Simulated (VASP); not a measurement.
# TiCo2 (Fd-3m) in VASP: further runs

Runs on TiCo2. Level: PBEsol. Tasks: single point.

Program: VASP 6.6.1. These are calculated values, not measurements. Logs are shortened: lines on timing, memory, paths and dates and some standing lists are left out, and cuts for length are marked.

### Step 1. The cell of the first run

The structure is cubic, space group Fd-3m (No. 227). The conventional cell has a = 6.419 Å, b = 6.419 Å, c = 6.419 Å, α = 90.00°, β = 90.00°, γ = 90.00°. Within 3.5 Å of Ti (site symmetry -43m) lie 12 Co at 2.66 Å and 4 Ti at 2.78 Å. Co (site symmetry -3m) has 6 Co at 2.27 Å and 6 Ti at 2.66 Å within 3.0 Å.

### Step 2. Single point, PBEsol (11.02 Å³/atom)

Contents of INCAR:

```
  PREC = Accurate
  ENCUT = 520
  EDIFF = 1E-6
  ISMEAR = 0
  SIGMA = 0.1
  LREAL = F
  LASPH = T
  NELM = 100
  ALGO = Fast
  ISIF = 2
  LWAVE = F
  LCHARG = F
  GGA = PS
  NBANDS = 39
```

Contents of KPOINTS:

```
Automatic mesh
0
Gamma
  10 10 10
```

Contents of POSCAR:

```
TiCo2
1.0
    0.0000000000      3.2094360098      3.2094360098
    3.2094360098      0.0000000000      3.2094360098
    3.2094360098      3.2094360098      0.0000000000
Ti Co
2 4
Direct
    0.5000000000      0.5000000000      0.5000000000
    0.7500000000      0.7500000000      0.7500000000
    0.1250000000      0.1250000000      0.1250000000
    0.6250000000      0.1250000000      0.1250000000
    0.1250000000      0.1250000000      0.6250000000
    0.1250000000      0.6250000000      0.1250000000
```

Potentials or basis: VASP PAW PBE potentials, release 64 (Ti_sv, Co).

Command:

```bash
cat potpaw_PBE.64/Ti_sv/POTCAR potpaw_PBE.64/Co/POTCAR > POTCAR
mpirun -np 1 vasp_std > vasp.out
```

OUTCAR:

```text
PREC = Accurate
   ENCUT = 520
   EDIFF = 1E-6
   ISMEAR = 0
   LREAL = F
   LASPH = T
   NELM = 100
   ISIF = 2
   GGA = PS

 ion  position               nearest neighbor table
   1  0.500  0.500  0.500-   3 2.66   3 2.66   3 2.66   4 2.66   5 2.66   6 2.66   6 2.66   4 2.66
                             6 2.66   5 2.66   4 2.66   5 2.66   2 2.78   2 2.78   2 2.78   2 2.78
   2  0.750  0.750  0.750-   4 2.66   5 2.66   6 2.66   3 2.66   3 2.66   3 2.66   4 2.66   4 2.66
                             5 2.66   6 2.66   5 2.66   6 2.66   1 2.78   1 2.78   1 2.78   1 2.78
   3  0.125  0.125  0.125-   4 2.27   5 2.27   6 2.27   5 2.27   6 2.27   4 2.27   1 2.66   2 2.66
                             1 2.66   2 2.66   1 2.66   2 2.66
   4  0.625  0.125  0.125-   3 2.27   5 2.27   6 2.27   3 2.27   5 2.27   6 2.27   1 2.66   2 2.66
                             2 2.66   1 2.66   2 2.66   1 2.66
   5  0.125  0.125  0.625-   3 2.27   3 2.27   4 2.27   6 2.27   6 2.27   4 2.27   1 2.66   2 2.66
                             1 2.66   2 2.66   1 2.66   2 2.66
   6  0.125  0.625  0.125-   3 2.27   5 2.27   3 2.27   4 2.27   5 2.27   4 2.27   1 2.66   2 2.66
                             1 2.66   2 2.66   1 2.66   2 2.66

  LATTYP: Found a face centered cubic cell.
 ALAT       =     6.4188720196

  Lattice vectors:

 A1 = (   0.0000000000,   3.2094360098,   3.2094360098)
 A2 = (   3.2094360098,   0.0000000000,   3.2094360098)
 A3 = (   3.2094360098,   3.2094360098,   0.0000000000)

Analysis of symmetry for initial positions (statically):
=====================================================================
 Subroutine PRICEL returns:
 Original cell was already a primitive cell.

 Routine SETGRP: Setting up the symmetry group for a
 face centered cubic supercell.

 Subroutine GETGRP returns: Found 48 space group operations
 (whereof 24 operations were pure point group operations)
 out of a pool of 48 trial point group operations.

The static configuration has the point symmetry T_d .
 The point group associated with its full space group is O_h .

Analysis of symmetry for dynamics (positions and initial velocities):
=====================================================================
 Subroutine PRICEL returns:
 Original cell was already a primitive cell.

 Routine SETGRP: Setting up the symmetry group for a
 face centered cubic supercell.

 Subroutine GETGRP returns: Found 48 space group operations
 (whereof 24 operations were pure point group operations)
 out of a pool of 48 trial point group operations.

The dynamic configuration has the point symmetry T_d .
 The point group associated with its full space group is O_h .

 Subroutine INISYM returns: Found 48 space group operations
 (whereof 24 operations are pure point group operations),
 and found     1 'primitive' translations

[... 111 lines left out ...]
   TEBEG  =    0.0;   TEEND  =   0.0 temperature during run
   PSTRESS=    0.0 pullay stress
   NELECT =      60.0000    total number of electrons
   NUPDOWN=      -1.0000    fix difference up-down
   EMIN   =  10.00;   EMAX   =-10.00  energy-range for DOS
   EFERMI =   0.00;   METHOD = LEGACY
   ISMEAR =     0;   SIGMA  =   0.10  broadening in eV -4-tet -1-fermi 0-gaus
   EFERMI_NEDOS =   21; number of points for ismear=-14 and -15
   IALGO  =     68    algorithm
   IMIX   =      4    mixing-type and parameters
     AMIX     =   0.40;   BMIX     =  1.00
     AMIX_MAG =   1.60;   BMIX_MAG =  1.00
  volume/ion in A,a.u.               =      11.02        74.36
  Fermi-wavevector in a.u.,A,eV,Ry     =   1.584966  2.995151 34.179416  2.512116
  Thomas-Fermi vector in A             =   2.684503
   LORBIT       =      0    0 simple, 1 ext, 2 COOP (PROOUT), +10 PAW based schemes
   GGA     = PS    functional components
   LHFCALC =     F    Hartree Fock is set to
   AEXX    =    0.0000 exact exchange contribution
   IVDW    =     0    specifies the selected vdW correction
   LEPSILON=     F    determine dielectric tensor
   LRPA    =     F    only Hartree local field effects (RPA)
 non-spin polarized calculation
 RMM-DIIS sequential band-by-band and
 Gauss-broadening in eV      SIGMA  =   0.10
  energy-cutoff  :      520.00
  volume of cell :       66.12
 maximum number of plane-waves:      1807
 NGX is ok and might be reduce to    36
   NGX = 17   NGY = 17   NGZ = 17

 number of electron      60.0000029 magnetization

 Free energy of the ion-electron system (eV)
  ---------------------------------------------------
  ext. energy  EPLUGINS =         0.00000000
  ---------------------------------------------------
  free energy    TOTEN  =       -49.56142634 eV

  energy without entropy =      -49.52317000  energy(sigma->0) =      -49.54229817

 E-fermi :  11.5236     XC(G=0): -13.6801

 val. band max:       11.5121578557   @ k =   0.5000   0.4000   0.0000
 cond. band min:      11.5297151972   @ k =   0.5000   0.3000   0.1000
 fundamental gap:      0.0175573415
 Fermi energy:        11.5236332815

 k-point     1 :       0.0000    0.0000    0.0000
  band No.  band energies     occupation
      1     -45.2076      2.00000
      2     -45.0668      2.00000
      3     -21.6577      2.00000
      4     -21.6577      2.00000
      5     -21.6577      2.00000
      6     -21.3767      2.00000
[... 997 lines left out ...]
     38      13.8915      0.00000
     39      14.2210      0.00000

 [... further k-points ...]

------------------------ aborting loop because EDIFF is reached ----------------------------------------

  FORCE on cell =-STRESS in cart. coord.  units (eV):
  Direction    XX          YY          ZZ          XY          YZ          ZX
  --------------------------------------------------------------------------------------
  -------------------------------------------------------------------------------------
  Total        6.3515125      6.3515125      6.3515125      0.0000000     -0.0000000      0.0000000
  in kB      153.9116815    153.9116815    153.9116815      0.0000000     -0.0000000      0.0000000
  external PRESSURE =     153.9116815 kB  Pullay stress =       0.0000000 kB

 VOLUME and BASIS-vectors are now :
 -----------------------------------------------------------------------------
  energy-cutoff  :      520.00
  volume of cell :       66.12
      direct lattice vectors                 reciprocal lattice vectors
     0.000000000  3.209436010  3.209436010    -0.155790612  0.155790612  0.155790612
     3.209436010  0.000000000  3.209436010     0.155790612 -0.155790612  0.155790612
     3.209436010  3.209436010  0.000000000     0.155790612  0.155790612 -0.155790612

 POSITION                                       TOTAL-FORCE (eV/Angst)
 -----------------------------------------------------------------------------------
      3.20944      3.20944      3.20944        -0.000000     -0.000000     -0.000000
      4.81415      4.81415      4.81415        -0.000000      0.000000      0.000000
      0.80236      0.80236      0.80236         0.000000     -0.000000     -0.000000
      0.80236      2.40708      2.40708         0.000000     -0.000000     -0.000000
      2.40708      2.40708      0.80236         0.000000     -0.000000     -0.000000
      2.40708      0.80236      2.40708         0.000000     -0.000000     -0.000000
 -----------------------------------------------------------------------------------
    total drift:                                0.000000      0.000000      0.000000

  FREE ENERGIE OF THE ION-ELECTRON SYSTEM (eV)
  ---------------------------------------------------
  free  energy   TOTEN  =       -49.5614263435 eV

  energy  without entropy=      -49.5231699999  energy(sigma->0) =      -49.54229817
```

It took 9.6 min on 1 thread of Intel Xeon 8259CL, shared host; peak memory 0.27 GiB.

What came out:

```yaml
Free_energy: -49.5614 eV
Pressure: 15.4 GPa
Band_gap_on_the_k_mesh: zero (bands 30 and 31 overlap by 0.85 eV)
```

Levels at points of the mesh, in eV from the Fermi level:
```tsv
k point	band 28	band 29	band 30	band 31	band 32	band 33
(0.00, 0.00, 0.00)	-0.71	-0.62	-0.62	-0.62	0.94	0.94
(0.50, 0.00, 0.00)	-0.42	-0.42	0.11	0.11	0.60	0.60
(0.50, 0.50, 0.00)	-0.64	-0.59	-0.59	-0.03	-0.03	0.99
```

Caveat: the cell stands under pressure; the PAW data sets were made with another functional, which shifts forces and pressure a little; the run has no spin polarisation.

(Part 1 of 2 ends here.)
